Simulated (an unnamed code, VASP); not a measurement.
**Al2Cu in VASP and in the unnamed code**

Contents of INCAR:

```
PREC = Accurate
ENCUT = 520
EDIFF = 1E-6
ISMEAR = 0
SIGMA = 0.15
LREAL = False
LASPH = True
NELM = 100
ALGO = Fast
ISIF = 2
LWAVE = False
LCHARG = False
GGA = PE
NBANDS = 26
```

The input KPOINTS:

```
Automatic mesh
0
Gamma
  10 10 10
```

File POSCAR:

```
Al2Cu
1.0
   -3.0867000000      3.0867000000      2.3680500000
    3.0867000000     -3.0867000000      2.3680500000
    3.0867000000      3.0867000000     -2.3680500000
Al Cu
4 2
Direct
    0.1587211657      0.6587211657      0.8174423314
    0.6587211657      0.8412788343      0.5000000000
    0.8412788343      0.3412788343      0.1825576686
    0.3412788343      0.1587211657      0.5000000000
    0.7500000000      0.7500000000      0.0000000000
    0.2500000000      0.2500000000      0.0000000000
```

Input for the unnamed code:

```yaml
crystal:
  lattice:
    - [-3.0867, 3.0867, 2.36805]
    - [3.0867, -3.0867, 2.36805]
    - [3.0867, 3.0867, -2.36805]
  atoms:
    - { symbol: Al, position: [0.1587211657, 0.6587211657, 0.8174423314] }
    - { symbol: Al, position: [0.6587211657, 0.8412788343, 0.5] }
    - { symbol: Al, position: [0.8412788343, 0.3412788343, 0.1825576686] }
    - { symbol: Al, position: [0.3412788343, 0.1587211657, 0.5] }
    - { symbol: Cu, position: [0.75, 0.75, 0.0] }
    - { symbol: Cu, position: [0.25, 0.25, 0.0] }
basis:
  ecutwfc: 520.0
kpoints:
  mp_grid: { grid: [10, 10, 10] }
hamiltonian:
  xc: pbe
  pseudopotentials: { kind: paw, paw: { folder: soft_1 } }
scf:
  occupations: { method: gaussian, width: 0.15 }
output:
  forces: true
  stress: true
  eigenvalues: true
```

Alike in both runs: task single point; functional PBE; k mesh 10 × 10 × 10; occupations gaussian, width 0.15 eV; no spin polarisation.

```csv
,VASP,unnamed code
version,VASP 6.6.1,unnamed code
potentials or method,"VASP PAW PBE potentials, release 64 (Al, Cu)","scalar-relativistic, plane waves, PAW"
plane-wave cutoff (eV),520,520
valence electrons in the cell,34,50
```

```tsv
	VASP	unnamed code	unnamed code less VASP
gap on the k mesh at the Fermi level (eV)	none	none	-
pressure (GPa)	-0.5	-0.7	-0.18
traceless stress, the component that is largest in VASP (GPa)	4.73	4.73	-0.002
rms of the force components (eV/Å)	0.062	0.060	-0.0018
```

Atom by atom the forces differ by 0.002 eV/Å (rms over components). A gap of «none» marks a metal or a gap that the smearing closes. With one functional, cell and mesh, what is left measures potentials, basis and numerics. VASP's potentials hold 34 valence electrons a cell and the unnamed code's 50, so a difference there can come from the potentials and not from the codes.

Cost of the runs:

|  | VASP | unnamed code |
| --- | --- | --- |
| wall time | not given | 4.2 s |
| run on | 1 core | 4 threads |
| processor | Intel Xeon 6975P-C (Granite Rapids) | Intel Xeon 6975P-C (Granite Rapids) |
| launch command | `mpirun -np 1 vasp_std > vasp.out` | `dft run input.yaml --threads 4 --pin off --max-ram 8192MiB --backend cpu --events-out ev --progress --plain --runs-dir out` |

Each run was timed once on a host shared with other jobs, which can slow it. A time includes anything else that the run computed. The unnamed code was a development build.
